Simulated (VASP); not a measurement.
Wanted: the native input for a VASP 6.6.1 run.

| Quantity | Value |
| --- | --- |
| Task | single point |
| Functional | PBE |
| Potentials or basis | VASP PAW PBE potentials, release 64 (Zn, O) |
| Cutoff | 600 eV |
| k mesh | 4 × 4 × 2 |
| Occupations | gaussian, width 0.01 eV |
| Spin | no spin polarisation |
| Dipole correction | no |
| Further INCAR settings | ALGO = Normal; EDIFF = 1e-06; NBANDS = 26 |

The structure of ZnO lies in POSCAR:

```
ZnO
1.0
    3.2493100000      0.0000000000      0.0000000000
   -1.6246550000      2.8139850048      0.0000000000
    0.0000000000      0.0000000000      5.2057100000
Zn O
2 2
Direct
    0.3333333333      0.6666666667      0.5000000000
    0.6666666667      0.3333333333      0.0000000000
    0.6666666667      0.3333333333      0.3790100000
    0.3333333333      0.6666666667      0.8790100000
```

One way to write it, as run:

INCAR

```
ALGO = Normal
EDIFF = 1E-6
ENCUT = 600
GGA = PE
GGA_COMPAT = False
ISIF = 2
ISMEAR = 0
LASPH = True
LCHARG = False
LREAL = False
LWAVE = False
NBANDS = 26
NELM = 120
PREC = Accurate
SIGMA = 0.01
```

KPOINTS

```
k-points
0
Gamma
  4 4 2
```

Potentials or basis: VASP PAW PBE potentials, release 64 (Zn, O).

Run with:

```bash
$ cat potpaw_PBE.64/Zn/POTCAR potpaw_PBE.64/O/POTCAR > POTCAR
$ mpirun -np 1 vasp_std > vasp.out
```

It gave:

The pressure is 5.8 GPa and the largest force is 0.071 eV/Å. The band gap on the k mesh is 0.78 eV.

Caveat: the k points lie up to 0.60 Å⁻¹ apart; semilocal functionals underestimate gaps, and a narrow one can read as zero.

It took 16 s on 1 thread of Intel(R) Xeon(R) Platinum 8375C CPU @ 2.90GHz (Ice Lake), with other jobs on the host, peak memory 0.17 GiB.
